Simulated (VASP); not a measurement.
Set up this calculation in VASP 6.6.1, as the native input.

| Quantity | Value |
| --- | --- |
| Task | single point |
| Functional | PBEsol |
| Potentials or basis | VASP PAW PBE potentials, release 64 (S, Hf_pv) |
| Cutoff | 400 eV |
| k mesh | 12 × 12 × 1 |
| Occupations | gaussian, width 0.04 eV |
| Spin | no spin polarisation |
| Dipole correction | yes |
| Further INCAR settings | ALGO = Normal; EDIFF = 1e-06; NBANDS = 18; NELMDL = -8 |

The structure of HfS2 lies in POSCAR:

```
HfS2
1.0
    3.5231397407      0.0000000000      0.0000000000
   -1.7615698703      3.0511285165      0.0000000000
    0.0000000000      0.0000000000     24.7000000000
S Hf
2 1
Direct
    0.3333333333      0.6666666667      0.5756617135
    0.0000000000      0.0000000000      0.6954301105
    0.6666666667      0.3333333333      0.6357355074
```

One way to write it, as run:

INCAR

```
SYSTEM = HfS2
PREC = Accurate
ENCUT = 400
EDIFF = 1E-6
ISMEAR = 0
SIGMA = 0.04
LREAL = .False.
LASPH = .True.
NELM = 120
ALGO = Normal
ISIF = 2
LWAVE = .False.
LCHARG = .False.
LDIPOL = .True.
IDIPOL = 3
DIPOL = 0.5 0.5 0.636
GGA = PS
NBANDS = 18
GGA_COMPAT = .False.
NELMDL = -8
```

KPOINTS

```
Automatic mesh
0
Gamma
  12 12 1
  0 0 0
```

Potentials or basis: VASP PAW PBE potentials, release 64 (S, Hf_pv).

Run with:

```sh
$ cat potpaw_PBE.64/S/POTCAR potpaw_PBE.64/Hf_pv/POTCAR > POTCAR
$ mpirun -np 1 vasp_std > vasp.out
```

It gave:

| Item | Value |
| --- | --- |
| Largest force | 0.095 eV/Å |
| Band gap on the k mesh | 0.84 eV (least direct gap 1.91 eV) |

Caveat: the PAW data sets were made with another functional, which shifts forces and pressure a little; spin-orbit coupling is left out, which moves the levels of the heavy elements.

Wall time 90 s on 1 thread of Intel(R) Xeon(R) Processor (Emerald Rapids) (shared host), peak memory 0.29 GiB.
